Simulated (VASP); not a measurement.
# B (Im-3m) in VASP: a series of runs

B is run at these levels: PBE; tasks: electric field gradients, density of states.

Program: VASP 6.6.1. These are calculated values, not measurements. Logs are shortened: lines on timing, memory, paths and dates and some standing lists are left out, and cuts for length are marked.

### 1 The cell of the first run

It takes space group Im-3m (No. 229, cubic). The conventional cell has a = 2.323 Å, b = 2.323 Å, c = 2.323 Å, α = 90.00°, β = 90.00°, γ = 90.00°. B (site symmetry m-3m) has 14 B at 2.01 to 2.32 Å within 2.7 Å.

### 2 Electric field gradients, PBE (volume scaled by 1.02)

Contents of INCAR:

```
PREC = Accurate ; ENCUT = 520
EDIFF = 1E-8 ; ISMEAR = -1
SIGMA = 0.08 ; LREAL = F
LASPH = T ; NELM = 100
ALGO = Normal ; ISIF = 2
LWAVE = F ; LCHARG = F
GGA = PE ; LEFG = T
NBANDS = 8
```

Contents of KPOINTS:

```
regular mesh
0
Gamma
  18 18 18
```

Contents of POSCAR:

```
B
1.0
   -1.1614417766      1.1614417766      1.1614417766
    1.1614417766     -1.1614417766      1.1614417766
    1.1614417766      1.1614417766     -1.1614417766
B
1
Direct
    0.0000000000      0.0000000000      0.0000000000
```

Potentials or basis: VASP PAW PBE potentials, release 64 (B).

Started as:

```console
$ cat potpaw_PBE.64/B/POTCAR > POTCAR
$ mpirun -np 1 vasp_std > vasp.out
```

OUTCAR:

```text
PREC = Accurate
   ENCUT = 520
   EDIFF = 1E-8
   ISMEAR = -1
   LREAL = F
   LASPH = T
   NELM = 100
   ISIF = 2
   GGA = PE

 ion  position               nearest neighbor table
   1  0.000  0.000  0.000-

  LATTYP: Found a body centered cubic cell.
 ALAT       =     2.3228835532

  Lattice vectors:

 A1 = (  -1.1614417766,   1.1614417766,   1.1614417766)
 A2 = (   1.1614417766,  -1.1614417766,   1.1614417766)
 A3 = (   1.1614417766,   1.1614417766,  -1.1614417766)

Analysis of symmetry for initial positions (statically):
=====================================================================
 Subroutine PRICEL returns:
 Original cell was already a primitive cell.

 Routine SETGRP: Setting up the symmetry group for a
 body centered cubic supercell.

 Subroutine GETGRP returns: Found 48 space group operations
 (whereof 48 operations were pure point group operations)
 out of a pool of 48 trial point group operations.

The static configuration has the point symmetry O_h .

Analysis of symmetry for dynamics (positions and initial velocities):
=====================================================================
 Subroutine PRICEL returns:
 Original cell was already a primitive cell.

 Routine SETGRP: Setting up the symmetry group for a
 body centered cubic supercell.

 Subroutine GETGRP returns: Found 48 space group operations
 (whereof 48 operations were pure point group operations)
 out of a pool of 48 trial point group operations.

The dynamic configuration has the point symmetry O_h .

 Subroutine INISYM returns: Found 48 space group operations
 (whereof 48 operations are pure point group operations),
 and found     1 'primitive' translations

----------------------------------------------------------------------------------------

                                     Primitive cell

  volume of cell :       6.2669

  direct lattice vectors                    reciprocal lattice vectors
    -1.161441777  1.161441777  1.161441777     0.000000000  0.430499410  0.430499410
     1.161441777 -1.161441777  1.161441777     0.430499410  0.000000000  0.430499410
     1.161441777  1.161441777 -1.161441777     0.430499410  0.430499410  0.000000000

[... 109 lines left out ...]
   IVDW    =     0    specifies the selected vdW correction
   LEPSILON=     F    determine dielectric tensor
   LRPA    =     F    only Hartree local field effects (RPA)
 non-spin polarized calculation
  energy-cutoff  :      520.00
  volume of cell :        6.27
 maximum number of plane-waves:       178
   NGX =  7   NGY =  7   NGZ =  7

 number of electron       3.0000000 magnetization

 Free energy of the ion-electron system (eV)
  ---------------------------------------------------
  ext. energy  EPLUGINS =         0.00000000
  ---------------------------------------------------
  free energy    TOTEN  =        -4.99250884 eV

  energy without entropy =       -4.98736362  energy(sigma->0) =       -4.98993623

 E-fermi :   9.7630     XC(G=0): -12.7740

 val. band max:        9.6969005306   @ k =  -0.2778   0.5000   0.0556
 cond. band min:       9.7683912043   @ k =  -0.4444   0.5000   0.3889
 fundamental gap:      0.0714906737
 Fermi energy:         9.7630433421

 k-point     1 :       0.0000    0.0000    0.0000
  band No.  band energies     occupation
      1      -8.6514      2.00000
      2      25.0073      0.00000
      3      25.0073      0.00000
      4      25.0073      0.00000
      5      43.1656      0.00000
      6      43.1656      0.00000
      7      43.1656      0.00000
      8      46.9668      0.00000
[... 243 lines left out ...]
 k-point    24 :       0.3889    0.1111    0.0000
  band No.  band energies     occupation
      1       0.1952      2.00000
      2       6.7216      2.00000
      3      16.7785      0.00000
      4      20.7645      0.00000
      5      34.2939      0.00000
      6      36.1683      0.00000
      7      47.5375      0.00000
      8      49.5725      0.00000

 [... further k-points ...]
[... 5 lines left out ...]
  --------------------------------------------------------------------------------------
  -------------------------------------------------------------------------------------
  Total       -0.1741767     -0.1741767     -0.1741767     -0.0000000     -0.0000000     -0.0000000
  in kB      -44.5295467    -44.5295467    -44.5295467     -0.0000000     -0.0000000     -0.0000000
  external PRESSURE =     -44.5295467 kB  Pullay stress =       0.0000000 kB

 VOLUME and BASIS-vectors are now :
 -----------------------------------------------------------------------------
  energy-cutoff  :      520.00
  volume of cell :        6.27
      direct lattice vectors                 reciprocal lattice vectors
    -1.161441777  1.161441777  1.161441777     0.000000000  0.430499410  0.430499410
     1.161441777 -1.161441777  1.161441777     0.430499410  0.000000000  0.430499410
     1.161441777  1.161441777 -1.161441777     0.430499410  0.430499410  0.000000000

 POSITION                                       TOTAL-FORCE (eV/Angst)
 -----------------------------------------------------------------------------------
      0.00000      0.00000      0.00000        -0.000000      0.000000      0.000000
 -----------------------------------------------------------------------------------
    total drift:                               -0.000000     -0.000000      0.000000

  FREE ENERGIE OF THE ION-ELECTRON SYSTEM (eV)
  ---------------------------------------------------
  free  energy   TOTEN  =        -4.9925088417 eV

  energy  without entropy=       -4.9873636164  energy(sigma->0) =       -4.98993623

 Electric field gradients (V/A^2)
---------------------------------------------------------------------
 ion       V_xx      V_yy      V_zz      V_xy      V_xz      V_yz
---------------------------------------------------------------------
   1       0.000     0.000    -0.000     0.000     0.000     0.000
---------------------------------------------------------------------

 Electric field gradients after diagonalization (V/A^2)
 (convention: |V_zz| > |V_xx| > |V_yy|)
----------------------------------------------------------------------
 ion       V_xx      V_yy      V_zz     asymmetry (V_yy - V_xx)/ V_zz
----------------------------------------------------------------------
   1      -0.000    -0.000     0.000       0.000
----------------------------------------------------------------------

           NMR quadrupolar parameters

 Cq : quadrupolar parameter    Cq=e*Q*V_zz/h
 eta: asymmetry parameters     (V_yy - V_xx)/ V_zz
 Q  : nuclear electric quadrupole moment in mb (millibarn)
----------------------------------------------------------------------
 ion       Cq(MHz)       eta       Q (mb)
----------------------------------------------------------------------
   1       0.000       0.000       1.000
----------------------------------------------------------------------
```

OSZICAR:

```text
N       E                     dE             d eps       ncg     rms          rms(c)
DAV:   1    -0.302568144909E+01   -0.30257E+01   -0.14815E+03  3328   0.295E+02
DAV:   2    -0.499646004557E+01   -0.19708E+01   -0.18936E+01  4240   0.347E+01
DAV:   3    -0.499882084632E+01   -0.23608E-02   -0.23568E-02  3376   0.127E+00
DAV:   4    -0.499882092138E+01   -0.75063E-07   -0.74240E-07  4544   0.716E-03
DAV:   5    -0.499882092084E+01    0.54091E-09   -0.32729E-11  3408   0.268E-05    0.146E+00
DAV:   6    -0.499477770009E+01    0.40432E-02   -0.12451E-04  3488   0.984E-02    0.874E-01
DAV:   7    -0.499250729118E+01    0.22704E-02   -0.38509E-04  3408   0.179E-01    0.290E-02
DAV:   8    -0.499250905879E+01   -0.17676E-05   -0.24108E-07  4064   0.409E-03    0.601E-03
DAV:   9    -0.499250883193E+01    0.22686E-06   -0.10366E-07  3696   0.303E-03    0.276E-04
DAV:  10    -0.499250884310E+01   -0.11169E-07   -0.10991E-10  2272   0.922E-05    0.810E-05
DAV:  11    -0.499250884172E+01    0.13777E-08   -0.80234E-12  1648   0.244E-05
   1 F= -.49925088E+01 E0= -.49899362E+01  d E =-.514523E-02
```

It took 8.6 s on 1 thread of Intel Xeon 6975P-C, shared host; peak memory 0.11 GiB.

What came out:

```yaml
Free_energy: -4.9925 eV
Pressure: -4.5 GPa
```

Caveat: without QUAD_EFG the Cq values of the log hold for a quadrupole moment of 1 mb, not for the nuclei.

[end of part 1 of 2]
